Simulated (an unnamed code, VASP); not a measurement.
# One calculation of Si, two programs

INCAR

```
PREC     = Accurate       # precision mode
ENCUT    = 500            # plane-wave cutoff, eV
EDIFF    = 1E-6           # SCF threshold, eV
ISMEAR   = 0              # smearing method
SIGMA    = 0.15           # smearing width, eV
LREAL    = False          # projectors in reciprocal space
LASPH    = True           # aspherical terms in the spheres
NELM     = 120            # most SCF steps
ALGO     = Normal         # electronic algorithm
ISIF     = 2              # what is computed and relaxed
LWAVE    = False          # write WAVECAR
LCHARG   = True           # write CHGCAR
GGA      = CA             # functional
LELF     = True           # ELF
LVHAR    = True         
NBANDS   = 46             # bands
GGA_COMPAT= False
```

KPOINTS

```
regular mesh
0
Gamma
  7 7 4
```

Contents of POSCAR:

```
Si
1.0
   -3.2836945321      3.2836945321     -3.2836945321
   -3.2836945321     -3.2836945321      3.2836945321
    0.0000000000      7.6280492360      7.6280492360
Si
16
Direct
    0.8977581535      0.8977581535      0.6897451811
    0.3977581535      0.3977581535      0.2592688652
    0.2500000000      0.9544836931      0.8169579522
    0.7500000000      0.4544836931      0.3864816364
    0.6477581535      0.1477581535      0.7289325654
    0.1477581535      0.6477581535      0.2984562495
    0.7044836931      0.5000000000      0.6017197943
    0.2044836931      0.0000000000      0.1712434784
    0.6022418465      0.6022418465      0.0832180916
    0.1022418465      0.1022418465      0.5136944075
    0.2500000000      0.5455163069      0.8169579522
    0.7500000000      0.0455163069      0.3864816364
    0.8522418465      0.3522418465      0.0440307073
    0.3522418465      0.8522418465      0.4745070232
    0.2955163069      0.5000000000      0.6017197943
    0.7955163069      0.0000000000      0.1712434784
```

Input for the unnamed code:

```yaml
crystal:
  lattice:
    - [-3.2836945321, 3.2836945321, -3.2836945321]
    - [-3.2836945321, -3.2836945321, 3.2836945321]
    - [0.0, 7.628049236, 7.628049236]
  atoms:
    - { symbol: Si, position: [0.8977581535, 0.8977581535, 0.6897451811] }
    - { symbol: Si, position: [0.3977581535, 0.3977581535, 0.2592688652] }
    - { symbol: Si, position: [0.25, 0.9544836931, 0.8169579522] }
    - { symbol: Si, position: [0.75, 0.4544836931, 0.3864816364] }
    - { symbol: Si, position: [0.6477581535, 0.1477581535, 0.7289325654] }
    - { symbol: Si, position: [0.1477581535, 0.6477581535, 0.2984562495] }
    - { symbol: Si, position: [0.7044836931, 0.5, 0.6017197943] }
    - { symbol: Si, position: [0.2044836931, 0.0, 0.1712434784] }
    - { symbol: Si, position: [0.6022418465, 0.6022418465, 0.0832180916] }
    - { symbol: Si, position: [0.1022418465, 0.1022418465, 0.5136944075] }
    - { symbol: Si, position: [0.25, 0.5455163069, 0.8169579522] }
    - { symbol: Si, position: [0.75, 0.0455163069, 0.3864816364] }
    - { symbol: Si, position: [0.8522418465, 0.3522418465, 0.0440307073] }
    - { symbol: Si, position: [0.3522418465, 0.8522418465, 0.4745070232] }
    - { symbol: Si, position: [0.2955163069, 0.5, 0.6017197943] }
    - { symbol: Si, position: [0.7955163069, 0.0, 0.1712434784] }
basis:
  ecutwfc: 420
kpoints:
  mp_grid: { grid: [7, 7, 4] }
hamiltonian:
  xc: lda
scf:
  occupations: { method: gaussian, width: 0.15 }
output:
  forces: true
  stress: true
  eigenvalues: true
```

Alike in both runs: task single point; functional LDA; k mesh 7 × 7 × 4; occupations gaussian, width 0.15 eV; no spin polarisation.

|  | VASP | unnamed code |
| --- | --- | --- |
| version | VASP 6.6.1 | unnamed code |
| potentials or method | VASP PAW LDA potentials, release 64 (Si) | scalar-relativistic, plane waves, PAW |
| plane-wave cutoff (eV) | 500 | 420 |
| valence electrons in the cell | 64 | 64 |

The unnamed code gave:

* gap on the k mesh at the Fermi level (eV): none
* pressure (GPa): -3.0
* traceless stress, the component that is largest in VASP (GPa): -1.01
* rms of the force components (eV/Å): 0.341

Q: Which values does VASP return?

A: gap on the k mesh at the Fermi level (eV): none; pressure (GPa): -3.0; traceless stress, the component that is largest in VASP (GPa): -1.02; rms of the force components (eV/Å): 0.343.

LDA's correlation is that of Perdew and Zunger in VASP and of Perdew and Wang (1992) in the unnamed code. Atom by atom the forces differ by 0.004 eV/Å (rms over components). A gap of «none» marks a metal or a gap that the smearing closes.

Cost of the runs:

|  | unnamed code | VASP |
| --- | --- | --- |
| wall time | 64 s | not given |
| run on | 2 threads | 1 core |
| processor | Intel Xeon Platinum 8259CL (Skylake/Cascade Lake) | virtual AMD Turin |
| launch command | `dft run input.yaml --threads 2 --pin off --max-ram 5120MiB --backend cpu --events-out ev --progress --plain --runs-dir out` | `mpirun -np 1 vasp_std > vasp.out` |

Each time is that of a single run on a shared host, so it is rough. A run may also have computed things that aren't shown. The unnamed code was a development build.
